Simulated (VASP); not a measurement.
Input of a VASP 6.6.1 run:

File INCAR:

```
SYSTEM = I
PREC = Accurate ; ENCUT = 500
EDIFF = 1E-6 ; ISMEAR = 0
SIGMA = 0.1 ; LREAL = .False.
LASPH = .True. ; NELM = 120
ALGO = Normal ; ISIF = 2
LWAVE = .False. ; LCHARG = .True.
GGA = PS ; LELF = .True.
LVHAR = .True. ; NBANDS = 10
GGA_COMPAT = .False.
```

Contents of KPOINTS:

```
Automatic mesh
0
Gamma
  10 10 10
  0 0 0
```

The input POSCAR:

```
I
1.0
   -1.4666300411      1.5041850619      2.5299059417
    1.4666300411     -1.5041850619      2.5299059417
    1.4666300411      1.5041850619     -2.5299059417
I
1
Direct
    0.0000000000      0.0000000000      0.0000000000
```

Potentials or basis: VASP PAW PBE potentials, release 64 (I).

Launch:

```console
$ cat potpaw_PBE.64/I/POTCAR > POTCAR
$ mpirun -np 1 vasp_std > vasp.out
```

Task: Estimate the pressure.

Result: 32.0 GPa.

Task: Estimate the band gap on the k mesh.

Result: Zero (an odd number of electrons rules out a gap without spin polarisation).

Caveat: the cell stands under pressure; the PAW data sets were made with another functional, which shifts forces and pressure a little; spin-orbit coupling is left out, which moves the levels of the heavy elements; an odd number of electrons without spin polarisation forces a metal; a magnetic or distorted state may lie lower.

Timing: the PBEsol single point behind this needed 24 s on one MPI rank of Intel Xeon (Emerald Rapids). The host was shared with other jobs, which can slow a run.
